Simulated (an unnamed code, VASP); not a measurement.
**TaAs3 in VASP and in the unnamed code**

```
Ta As
1.0
     3.93030    2.26916    2.81019
    -3.93030    2.26916    2.81019
     0.00000   -4.53832    2.81019
Ta As
2 6
Direct
  0.16874 0.16874 0.16874
  0.83126 0.83126 0.83126
  0.76390 0.32707 0.76390
  0.76390 0.76390 0.32707
  0.32707 0.76390 0.76390
  0.23610 0.67293 0.23610
  0.67293 0.23610 0.23610
  0.23610 0.23610 0.67293
```

Alike in both runs: functional PBE; k mesh 3 × 3 × 3; occupations gaussian, width 0.1 eV; no spin polarisation.

The unnamed code relaxed the structure, and its values are those at the end. VASP's run is a single point on that final structure, the one shown.

|  | VASP | unnamed code |
| --- | --- | --- |
| version | VASP 6.6.1 | unnamed code |
| potentials or method | VASP PAW PBE potentials, release 64 (Ta_pv, As) | scalar-relativistic, plane waves, PAW |
| plane-wave cutoff (eV) | 520 | 420 |
| valence electrons in the cell | 52 | 116 |

The unnamed code gave:

* gap on the k mesh at the Fermi level (eV): none
* pressure (GPa): 0.0
* rms of the force components (eV/Å): 0.002

Question: What did VASP give for the same quantities?

Answer: gap on the k mesh at the Fermi level (eV): none; pressure (GPa): 0.2; rms of the force components (eV/Å): 0.008.

A gap of «none» marks a metal or a gap that the smearing closes. The functional is the same, so the differences come from potentials, cutoffs and numerics. VASP's potentials hold 52 valence electrons a cell and the unnamed code's 116, so a difference there can come from the potentials and not from the codes.

The k mesh is coarse, so the values compare programs but aren't converged. Spin-orbit coupling is off throughout.

How long it took:

|  | VASP | unnamed code |
| --- | --- | --- |
| wall time | not given | 54 s |
| run on | 1 core | 1 thread |
| processor | Intel Xeon 6975P-C (Granite Rapids) | Arm Neoverse V2 |
| launch command | `mpirun -np 1 vasp_std > vasp.out` | `dft run input.yaml --threads 1 --pin off --max-ram 2560MiB --backend cpu --events-out ev --progress --plain --runs-dir out` |

Each run was timed once on a host shared with other jobs, which can slow it. The unnamed code's time covers its whole relaxation, of 11 steps. The unnamed code was a development build.
